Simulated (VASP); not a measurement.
Wanted: the native input for a VASP 6.6.1 run.

```yaml
Task: molecular dynamics
Functional: PBE
Potentials_or_basis: VASP PAW PBE potentials, release 64 (Pb_d, Si, Se, Zr_sv)
Cutoff: 520 eV
k_mesh: 4 × 4 × 2
Occupations: fermi-dirac, width 0.05 eV
Spin: no spin polarisation
Dipole_correction: no
Further_INCAR_settings: ALGO = Normal; EDIFF = 1e-05; NBANDS = 36; ISYM = 0; IBRION = 0; POTIM = 1.0; NSW = 40
```

The structure of Zr2SiPbSe2 (a cell with a defect) lies in POSCAR:

```
Zr2SiPbSe2
1.0
    3.7580960000     -0.0111930000      0.0426530000
   -0.0111930000      3.9970120000      0.0639480000
    0.0983940000      0.1475180000      8.3711460000
Pb Si Se Zr
1 1 2 2
Direct
    0.9465510000      0.9618420000      0.0257790000
    0.5041090000      0.5538790000      0.0080580000
    0.5915250000      0.0197710000      0.6191270000
    0.9597430000      0.4866100000      0.3956790000
    0.5359610000      0.0214780000      0.2861350000
    0.0293180000      0.4790480000      0.7399490000
```

These files were run (other wordings do the same):

INCAR

```
SYSTEM = Zr2SiPbSe2
ALGO = Normal
EDIFF = 1E-5
ENCUT = 520
GGA = PE
IBRION = 0
ISIF = 2
ISMEAR = -1
ISYM = 0
LANGEVIN_GAMMA = 10 10 10 10
LASPH = .TRUE.
LCHARG = .FALSE.
LREAL = .FALSE.
LWAVE = .FALSE.
MDALGO = 3
NBANDS = 36
NELM = 100
NELMIN = 4
NSW = 40
POTIM = 1.0
PREC = Accurate
RANDOM_SEED = 843440 0 0
SIGMA = 0.05
TEBEG = 1200.0
TEEND = 1200.0
```

KPOINTS

```
k-points
0
G
  4 4 2
  0 0 0
```

Potentials or basis: VASP PAW PBE potentials, release 64 (Pb_d, Si, Se, Zr_sv).

The run is started by

```sh
$ cat potpaw_PBE.64/Pb_d/POTCAR potpaw_PBE.64/Si/POTCAR potpaw_PBE.64/Se/POTCAR potpaw_PBE.64/Zr_sv/POTCAR > POTCAR
$ mpirun -np 1 vasp_std > vasp.out
```

Wall time 19 min on 1 thread of Intel(R) Xeon(R) Platinum 8259CL CPU @ 2.50GHz (Skylake/Cascade Lake) (shared host), peak memory 0.36 GiB.
